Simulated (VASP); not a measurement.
Here is a VASP 6.6.1 calculation.

Contents of INCAR:

```
SYSTEM = NaH6
ALGO     = Normal         ! electronic algorithm
EDIFF    = 1E-7           ! SCF threshold, eV
EDIFFG   = -0.01          ! ionic threshold
ENCUT    = 500            ! plane-wave cutoff, eV
GGA      = PE             ! functional
GGA_COMPAT= .FALSE.      
IBRION   = 2              ! ionic algorithm
ISIF     = 3              ! what is computed and relaxed
ISMEAR   = 0              ! smearing method
LASPH    = .TRUE.         ! aspherical terms in the spheres
LCHARG   = .FALSE.        ! write CHGCAR
LREAL    = .FALSE.        ! projectors in reciprocal space
LWAVE    = .FALSE.        ! write WAVECAR
NELM     = 120            ! most SCF steps
NELMIN   = 4            
NSW      = 100            ! ionic steps
PREC     = Accurate       ! precision mode
SIGMA    = 0.1            ! smearing width, eV
```

KPOINTS

```
k-points
0
G
  10 10 10
  0 0 0
```

Contents of POSCAR:

```
NaH6
1.0
    4.0335219257      0.0000000000      0.0000000000
    0.0000000000      4.0335219257      0.0000000000
    0.0000000000      0.0000000000      4.0335219257
Na H
1 6
Direct
    0.5000000000      0.5000000000      0.5000000000
    0.0000000000      0.0000000000      0.3991693561
    0.0000000000      0.0000000000      0.6008306439
    0.3991693561      0.0000000000      0.0000000000
    0.6008306439      0.0000000000      0.0000000000
    0.0000000000      0.3991693561      0.0000000000
    0.0000000000      0.6008306439      0.0000000000
```

Potentials or basis: VASP PAW PBE potentials, release 64 (Na_pv, H).

Launch:

```bash
$ cat potpaw_PBE.64/Na_pv/POTCAR potpaw_PBE.64/H/POTCAR > POTCAR
$ mpirun -np 1 vasp_std > vasp.out
```

(1) Predict the relaxed cell.

(2) Predict the band gap on the k mesh.

(3) What does it give for the space group after relaxing (to 0.1 Å)?

(4) Predict the relaxed volume.

Results:

(1) a = 3.975 Å, b = 3.975 Å, c = 3.975 Å, α = 90.00°, β = 90.00°, γ = 90.00°.

(2) zero (an odd number of electrons rules out a gap without spin polarisation).

(3) Pm-3m (No. 221).

(4) 8.98 Å³/atom.

Caveat: an odd number of electrons without spin polarisation forces a metal; a magnetic or distorted state may lie lower.

The PBE cell relaxation behind this (7 atoms in its input) took 1.9 min (wall time) on one MPI rank of AMD EPYC 7R13 (Zen 3). The host was shared, so the time is rough.
